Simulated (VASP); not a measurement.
**SiMo5: single point with r2SCAN**

SiMo5:

```xyz
6
Lattice="4.4266 0.0000 0.0000 -2.2133 3.8336 0.0000 0.0000 0.0000 5.3659" Properties=species:S:1:pos:R:3 pbc="T T T"
Si    0.0000    0.0000    0.0000
Mo    2.2133    1.2779    4.4592
Mo    0.0000    2.5557    3.6031
Mo    0.0000    2.5557    0.9067
Mo    2.2133    1.2779    1.7629
Mo    0.0000    0.0000    2.6830
```

```json
{
  "Program": "VASP 6.6.1",
  "Task": "single point",
  "Functional": "r2SCAN",
  "Potentials or basis": "VASP PAW PBE potentials, release 64 (Si, Mo_sv)",
  "Cutoff": "520 eV",
  "k mesh": "12 × 12 × 6",
  "Occupations": "gaussian, width 0.1 eV",
  "Spin": "no spin polarisation",
  "Dipole correction": "no",
  "Further INCAR settings": "ALGO = Normal; EDIFF = 1e-06; NBANDS = 46"
}
```

```
Pressure               : -2.1 GPa
Largest force          : 0.105 eV/Å
Band gap on the k mesh : zero (bands 37 and 38 overlap by 1.18 eV)
```

Forces in eV/Å, atoms in the order of the input:
```
Si   0.000  0.000  0.000
Mo   0.000  0.000 -0.032
Mo   0.000  0.000  0.105
Mo   0.000  0.000  0.032
Mo   0.000  0.000 -0.105
Mo   0.000  0.000  0.000
```

Stress tensor (GPa, compression positive):
```
-2.15  0.00  0.00
 0.00 -2.15  0.00
 0.00  0.00 -1.91
```

Levels at points of the mesh, in eV from the Fermi level:
```tsv
k point	band 35	band 36	band 37	band 38	band 39	band 40
(0.00, 0.00, 0.00)	-1.73	0.42	0.42	0.68	2.23	2.23
(0.50, 0.00, 0.00)	-0.75	-0.52	-0.51	-0.12	1.31	1.68
(0.00, 0.00, 0.50)	-0.83	-0.03	0.32	0.32	0.60	1.75
(0.50, 0.00, 0.50)	-1.51	-0.60	-0.60	-0.35	1.03	1.19
```

Run time: 11 min on 1 thread of Intel(R) Xeon(R) 6975P-C (Granite Rapids) (shared host), peak memory 0.44 GiB.

Caveat: the PAW data sets were made with another functional, which shifts forces and pressure a little.
